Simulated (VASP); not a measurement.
Runs of VASP 6.6.1 on Rh. The structure is that of space group Fm-3m (No. 225), or close to it. The cells are those of the table. 

```csv
level,potentials or basis,spin,cell,k mesh,cutoff (eV),grid for exact exchange (PRECFOCK),share of exact exchange,screening parameter,gap on the mesh (eV),pressure (GPa)
r2SCAN,"VASP PAW PBE potentials, release 64 (Rh_sv_GW)","non-collinear, zero start, SOC","a = 2.684 Å, angles 60.0°, 1 atom",12 × 12 × 12,680,-,-,-,-,1.2
HSE06,"VASP PAW PBE potentials, release 64 (Rh_pv)",off,"a = 2.719 Å, angles 60.0°, 1 atom",8 × 8 × 8,520,Normal,0.25,0.2079 1/Å,none,-12.1
PBE0,"VASP PAW PBE potentials, release 64 (Rh_pv)",off,"a = 2.719 Å, angles 60.0°, 1 atom",8 × 8 × 8,520,Normal,0.25,-,none,-12.2
PBEsol-based screened hybrid with 25 % exact exchange,"VASP PAW PBE potentials, release 64 (Rh_pv)",off,"a = 2.737 Å, angles 60.0°, 1 atom",6 × 6 × 6,520,Normal,0.25,0.207 1/Å,none,(a)
```

Alike in all rows: task single point; smearing fermi-dirac 0.05 eV.

Fill in the values left out.

(a) -22.1.

Caveats: some runs use coarse meshes; the PAW data sets were made with another functional, which shifts forces and pressure a little; the cell stands under tension (at least some runs).

A k mesh can miss the band edges, and rows without SOC leave out spin-orbit coupling on Rh.

A gap of «none» marks levels without a gap at the run's occupations.

The runs don't all hold the same shells in valence.

Time and hardware: 4 timed runs behind this needed 5.6 min to 1.8 h of wall time each, on one MPI rank of various AMD EPYC and Intel Xeon processors. Among them: r2SCAN single point with spin-orbit coupling, 5.6 min; PBE0 single point, 56 min; HSE06 single point, 1.8 h. Launch command of the longest: `mpirun -np 1 vasp_std > vasp.out`. Each time covers all that its run computed. The hosts were shared with other jobs, which can slow a run.
